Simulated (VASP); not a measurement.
# Ti3H in VASP: further runs, part 3 of 4

VASP 6.6.1.

## Step 4: Single point, PBE

File INCAR:

```
PREC = Accurate ; ENCUT = 520
EDIFF = 1E-7 ; ISMEAR = 0
SIGMA = 0.1 ; LREAL = False
LASPH = True ; NELM = 60
ALGO = Normal ; ISIF = 2
LWAVE = False ; LCHARG = False
LDIPOL = True ; IDIPOL = 3
DIPOL = 0.5 0.5 0.322 ; GGA = PE
NBANDS = 47
```

File KPOINTS:

```
Automatic mesh
0
Gamma
  6 6 1
```

File POSCAR:

```
Ti3H
1.0
    4.6037402166      0.0000000000      0.0000000000
   -2.3018701083      3.9869559800      0.0000000000
    0.0000000000      0.0000000000     22.4968207969
Ti H
6 2
Direct
    0.6666666667      0.3333333333      0.1778029010
    0.3333333333      0.6666666667      0.2195747826
    0.0000000000      0.0000000000      0.2613466643
    0.6666666667      0.3333333333      0.2980472831
    0.3333333333      0.6666666667      0.3304570154
    0.0000000000      0.0000000000      0.3776898467
    0.2757079166      0.7242920834      0.4545896013
    0.3909587501      0.6090412499      0.4545896013
```

Potentials or basis: VASP PAW PBE potentials, release 64 (Ti_sv, H).

Command:

```bash
$ cat potpaw_PBE.64/Ti_sv/POTCAR potpaw_PBE.64/H/POTCAR > POTCAR
$ mpirun -np 1 vasp_std > vasp.out
```

OUTCAR:

```text
PREC = Accurate
   ENCUT = 520
   EDIFF = 1E-7
   ISMEAR = 0
   LREAL = False
   LASPH = True
   NELM = 60
   ISIF = 2
   GGA = PE

 ion  position               nearest neighbor table
   1  0.667  0.333  0.178-   4 2.71   2 2.82   2 2.82   2 2.82
   2  0.333  0.667  0.220-   5 2.49   1 2.82   1 2.82   3 2.82   1 2.82   3 2.82   3 2.82
   3  0.000  0.000  0.261-   6 2.62   4 2.78   4 2.78   4 2.78   2 2.82   2 2.82   2 2.82
   4  0.667  0.333  0.298-   1 2.71   5 2.76   5 2.76   5 2.76   3 2.78   3 2.78   3 2.78
   5  0.333  0.667  0.330-   2 2.49   4 2.76   4 2.76   4 2.76   6 2.86   6 2.86   6 2.86
   6  0.000  0.000  0.378-   3 2.62   5 2.86   5 2.86   5 2.86
   7  0.276  0.724  0.455-
   8  0.391  0.609  0.455-

  LATTYP: Found a hexagonal cell.
 ALAT       =     4.6037402166
 C/A-ratio  =     4.8866399359

  Lattice vectors:

 A1 = (   4.6037402166,   0.0000000000,   0.0000000000)
 A2 = (  -2.3018701083,   3.9869559800,   0.0000000000)
 A3 = (   0.0000000000,   0.0000000000,  22.4968207969)

Analysis of symmetry for initial positions (statically):
=====================================================================
 Subroutine PRICEL returns:
 Original cell was already a primitive cell.

 Routine SETGRP: Setting up the symmetry group for a
 hexagonal supercell.

 Subroutine GETGRP returns: Found  2 space group operations
 (whereof  2 operations were pure point group operations)
 out of a pool of 24 trial point group operations.

The static configuration has the point symmetry C_1h.

Analysis of symmetry for dynamics (positions and initial velocities):
=====================================================================
 Subroutine PRICEL returns:
 Original cell was already a primitive cell.

 Routine SETGRP: Setting up the symmetry group for a
 hexagonal supercell.

 Subroutine GETGRP returns: Found  2 space group operations
 (whereof  2 operations were pure point group operations)
 out of a pool of 24 trial point group operations.

The dynamic configuration has the point symmetry C_1h.

 Subroutine INISYM returns: Found  2 space group operations
 (whereof  2 operations are pure point group operations),
 and found     1 'primitive' translations

----------------------------------------------------------------------------------------

                                     Primitive cell

  volume of cell :     412.9271

  direct lattice vectors                    reciprocal lattice vectors
     4.603740217  0.000000000  0.000000000     0.217214689  0.125408959  0.000000000
    -2.301870108  3.986955980  0.000000000     0.000000000  0.250817918  0.000000000
     0.000000000  0.000000000 22.496820797     0.000000000  0.000000000  0.044450725

  length of vectors
     4.603740217  4.603740217 22.496820797     0.250817918  0.250817918  0.044450725

  position of ions in fractional coordinates (direct lattice)
     0.666666667  0.333333333  0.177802901
     0.333333333  0.666666667  0.219574783
     0.000000000  0.000000000  0.261346664
     0.666666667  0.333333333  0.298047283
[... 56 lines left out ...]
  0.333333  0.333333  0.000000      2.000000
   k-points           NKPTS =     13   k-points in BZ     NKDIM =     13   number of bands    NBANDS=     47
   number of dos      NEDOS =    301   number of ions     NIONS =      8
   total plane-waves  NPLWV = 217728
   dimension x,y,z NGX =    36 NGY =   36 NGZ =  168
   dimension x,y,z NGXF=    72 NGYF=   72 NGZF=  336
   ions per type =               6   2
   NGX,Y,Z   is equivalent  to a cutoff of  13.00, 13.00, 12.41 a.u.
   NGXF,Y,Z  is equivalent  to a cutoff of  26.00, 26.00, 24.83 a.u.
 SYSTEM =  unknown system
   PREC   = accura    normal or accurate (medium, high low for compatibility)
   ISTART =      0    job   : 0-new  1-cont  2-samecut
   ICHARG =      2    charge: 1-file 2-atom 10-const
   ISPIN  =      1    spin polarized calculation?
   LNONCOLLINEAR =      F non collinear calculations
   LSORBIT =      F    spin-orbit coupling
   LASPH  =      T    aspherical Exc in radial PAW
   ENCUT  =  520.0 eV  38.22 Ry    6.18 a.u.   8.56  8.56 41.83*2*pi/ulx,y,z
   NELM   =     60;   NELMIN=  2; NELMDL= -5     # of ELM steps
   EDIFF  = 0.1E-06   stopping-criterion for ELM
   LREAL  =      F    real-space projection
   EDIFFG = 0.1E-05   stopping-criterion for IOM
   NSW    =      0    number of steps for IOM
   IBRION =     -1    ionic relax: 0-MD 1-quasi-New 2-CG
   NFREE  =      0    steps in history (QN), initial steepest desc. (CG)
   ISIF   =      2    stress and relaxation
   ISYM   =      2    0-nonsym 1-usesym 2-fastsym
   POTIM  = 0.5000    time-step for ionic-motion
   TEBEG  =    0.0;   TEEND  =   0.0 temperature during run
   PSTRESS=    0.0 pullay stress
   NELECT =      74.0000    total number of electrons
   NUPDOWN=      -1.0000    fix difference up-down
   EMIN   =  10.00;   EMAX   =-10.00  energy-range for DOS
   EFERMI =   0.00;   METHOD = LEGACY
   ISMEAR =     0;   SIGMA  =   0.10  broadening in eV -4-tet -1-fermi 0-gaus
   EFERMI_NEDOS =   21; number of points for ismear=-14 and -15
   IALGO  =     38    algorithm
   IMIX   =      4    mixing-type and parameters
     AMIX     =   0.40;   BMIX     =  1.00
     AMIX_MAG =   1.60;   BMIX_MAG =  1.00
  volume/ion in A,a.u.               =      51.62       348.32
  Fermi-wavevector in a.u.,A,eV,Ry     =   0.922984  1.744187 11.590801  0.851900
  Thomas-Fermi vector in A             =   2.048571
   LORBIT       =      0    0 simple, 1 ext, 2 COOP (PROOUT), +10 PAW based schemes
   GGA     = PE    functional components
   LHFCALC =     F    Hartree Fock is set to
   AEXX    =    0.0000 exact exchange contribution
   IVDW    =     0    specifies the selected vdW correction
   LEPSILON=     F    determine dielectric tensor
   LRPA    =     F    only Hartree local field effects (RPA)
 non-spin polarized calculation
 Gauss-broadening in eV      SIGMA  =   0.10
  energy-cutoff  :      520.00
  volume of cell :      412.93
 maximum number of plane-waves:     11163
 NGX is ok and might be reduce to    36

 dipolmoment           0.000000      0.000000      0.116988 electrons x Angstroem

 number of electron      73.9999981 magnetization

 dipolmoment           0.000000      0.000000     -0.034922 electrons x Angstroem

 Free energy of the ion-electron system (eV)
  ---------------------------------------------------
  ext. energy  EPLUGINS =         0.00000000
  ---------------------------------------------------
  free energy    TOTEN  =       -48.12093940 eV

  energy without entropy =      -48.04232430  energy(sigma->0) =      -48.08163185

 E-fermi :  -0.1965     XC(G=0):  -4.0809

 val. band max:       -0.1973556280   @ k =   0.0000   0.0000   0.0000
 cond. band min:      -0.1858267181   @ k =   0.1667   0.1667   0.0000
 fundamental gap:      0.0115289100
 Fermi energy:        -0.1964729810

 k-point     1 :       0.0000    0.0000    0.0000
  band No.  band energies     occupation
      1     -57.2601      2.00000
      2     -57.2046      2.00000
      3     -56.6885      2.00000
      4     -56.5709      2.00000
      5     -56.5343      2.00000
      6     -56.4071      2.00000
[... 639 lines left out ...]
     46       1.2053      0.00000
     47       1.2733      0.00000

------------------------ aborting loop because EDIFF is reached ----------------------------------------

 vacuum level on the upper side and lower side of the slab       (xc-potential included)        -0.172         0.164

  FORCE on cell =-STRESS in cart. coord.  units (eV):
  Direction    XX          YY          ZZ          XY          YZ          ZX
  --------------------------------------------------------------------------------------
  -------------------------------------------------------------------------------------
  Total       -4.9101493     -3.9469401     -1.8634554      0.8341636     -0.0842030      0.1458439
  in kB      -19.0516187    -15.3143202     -7.2302980      3.2365954     -0.3267118      0.5658814
  external PRESSURE =     -13.8654123 kB  Pullay stress =       0.0000000 kB

 VOLUME and BASIS-vectors are now :
 -----------------------------------------------------------------------------
  energy-cutoff  :      520.00
  volume of cell :      412.93
      direct lattice vectors                 reciprocal lattice vectors
     4.603740217  0.000000000  0.000000000     0.217214689  0.125408959  0.000000000
    -2.301870108  3.986955980  0.000000000     0.000000000  0.250817918  0.000000000
     0.000000000  0.000000000 22.496820797     0.000000000  0.000000000  0.044450725

 POSITION                                       TOTAL-FORCE (eV/Angst)
 -----------------------------------------------------------------------------------
      2.30187      1.32899      4.00000         0.013009     -0.007511      0.108352
     -0.00000      2.65797      4.93973        -0.012360      0.007136      0.403110
      0.00000      0.00000      5.87947        -0.013295      0.007676     -0.375892
      2.30187      1.32899      6.70512        -0.004152      0.002397     -0.026847
     -0.00000      2.65797      7.43423        -0.003263      0.001884      0.455875
      0.00000      0.00000      8.49682        -0.046225      0.026688     -0.313348
     -0.39794      2.88772     10.22682         2.093775     -1.208842     -0.111166
      0.39794      2.42822     10.22682        -2.027488      1.170571     -0.140082
 -----------------------------------------------------------------------------------
    total drift:                                0.000002     -0.000001      0.000050

  FREE ENERGIE OF THE ION-ELECTRON SYSTEM (eV)
  ---------------------------------------------------
  free  energy   TOTEN  =       -48.1209394018 eV

  energy  without entropy=      -48.0423242993  energy(sigma->0) =      -48.08163185

 vacuum level on the upper side and lower side of the slab         2.917         3.262
```

It took 6.9 min on 1 thread of AMD EPYC 9R45 (Zen 5), shared host; peak memory 0.54 GiB.

Results:

* Free energy: -48.1209 eV
* Largest force: 2.420 eV/Å
* Band gap on the k mesh: zero (bands 37 and 38 overlap by 0.27 eV)

Forces in eV/Å, atoms in the order of the input:
```
Ti   0.013 -0.008  0.108
Ti  -0.012  0.007  0.403
Ti  -0.013  0.008 -0.376
Ti  -0.004  0.002 -0.027
Ti  -0.003  0.002  0.456
Ti  -0.046  0.027 -0.313
H    2.094 -1.209 -0.111
H   -2.027  1.171 -0.140
```

Levels at points of the mesh, in eV from the Fermi level:
```csv
k point,band 35,band 36,band 37,band 38,band 39,band 40
"(0.00, 0.00, 0.00)",-0.46,-0.32,-0.24,-0.17,0.00,0.01
"(0.50, 0.00, 0.00)",-0.31,-0.26,-0.09,0.02,0.28,0.36
"(0.50, 0.50, 0.00)",-0.33,-0.27,-0.09,0.03,0.24,0.38
```

(Continued in part 4 of 4.)

The gap in the log of VASP goes by the Fermi energy; the results here count the filled bands.